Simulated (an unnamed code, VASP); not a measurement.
## Two plane-wave programs on MnF2

The input INCAR:

```
  ALGO = Normal
  EDIFF = 1E-7
  EDIFFG = -0.05
  ENCUT = 600
  GGA = PE
  IBRION = 2
  ISIF = 3
  ISMEAR = 0
  LASPH = T
  LCHARG = F
  LREAL = F
  LWAVE = F
  NELM = 60
  NSW = 100
  PREC = Accurate
  SIGMA = 0.1
```

KPOINTS

```
k-points
0
Gamma
  4 4 6
```

File POSCAR:

```
MnF2
1.0
    4.8738000000      0.0000000000      0.0000000000
    0.0000000000      4.8738000000      0.0000000000
    0.0000000000      0.0000000000      3.3107000000
Mn F
2 4
Direct
    0.0000000000      0.0000000000      0.0000000000
    0.5000000000      0.5000000000      0.5000000000
    0.3053000000      0.3053000000      0.0000000000
    0.1947000000      0.8053000000      0.5000000000
    0.6947000000      0.6947000000      0.0000000000
    0.8053000000      0.1947000000      0.5000000000
```

Input for the unnamed code:

```yaml
crystal:
  lattice:
    - [4.8738, 0.0, 0.0]
    - [0.0, 4.8738, 0.0]
    - [0.0, 0.0, 3.3107]
  atoms:
    - { symbol: Mn, position: [0.0, 0.0, 0.0] }
    - { symbol: Mn, position: [0.5, 0.5, 0.5] }
    - { symbol: F, position: [0.3053, 0.3053, 0.0] }
    - { symbol: F, position: [0.1947, 0.8053, 0.5] }
    - { symbol: F, position: [0.6947, 0.6947, 0.0] }
    - { symbol: F, position: [0.8053, 0.1947, 0.5] }
basis:
  ecutwfc: 420
kpoints:
  mp_grid: { grid: [4, 4, 6] }
hamiltonian:
  xc: pbe
  pseudopotentials: { kind: paw }
scf:
  occupations: { method: gaussian, width: 0.1 }
output:
  forces: true
  stress: true
  eigenvalues: true
relax:
  adjacent_minimum: "off"
  f_tol: 0.05
  max_steps: 80
  cell: { stress_tol: 0.5 }
```

Alike in both runs: task relaxation of cell and atoms; functional PBE; k mesh 4 × 4 × 6; occupations gaussian, width 0.1 eV; no spin polarisation.

```csv
,VASP,unnamed code
version,VASP 6.6.1,unnamed code
potentials or method,"VASP PAW PBE potentials, release 64 (Mn_pv, F), cutoff 600 eV","scalar-relativistic, plane waves, PAW"
valence electrons in the cell,54,58
```

The unnamed code gave:

- gap on the k mesh at the Fermi level, each at its own relaxed structure (eV): none
- relaxed volume (Å³/atom): 10.77
- relaxed length of the cell vector where the two differ most in proportion (Å): 2.733

Estimate VASP's values.

gap on the k mesh at the Fermi level, each at its own relaxed structure (eV): none; relaxed volume (Å³/atom): 10.88; relaxed length of the cell vector where the two differ most in proportion (Å): 3.089.

A gap of «none» marks a metal or a gap that the smearing closes. One of these differences is far larger than is usual between the two programs; its cause wasn't traced. VASP's potentials hold 54 valence electrons a cell and the unnamed code's 58, so a difference there can come from the potentials and not from the codes.

Noted on VASP's run: the volume moved by over 15 %.

Run times:

|  | unnamed code | VASP |
| --- | --- | --- |
| wall time | 54 s | not given |
| run on | 1 thread | 1 core |
| processor | Arm Neoverse V2 | Intel Xeon Platinum 8488C (Sapphire Rapids) |
| launch command | `dft run input.yaml --threads 1 --pin off --max-ram 3072MiB --backend cpu --events-out ev --progress --plain --runs-dir out` | `mpirun -np 1 vasp_std > vasp.out` |

Each run was timed once on a shared host, so it is rough. The unnamed code's time covers its whole relaxation, of 13 steps. The unnamed code was a development build. These times show the scale of the cost.
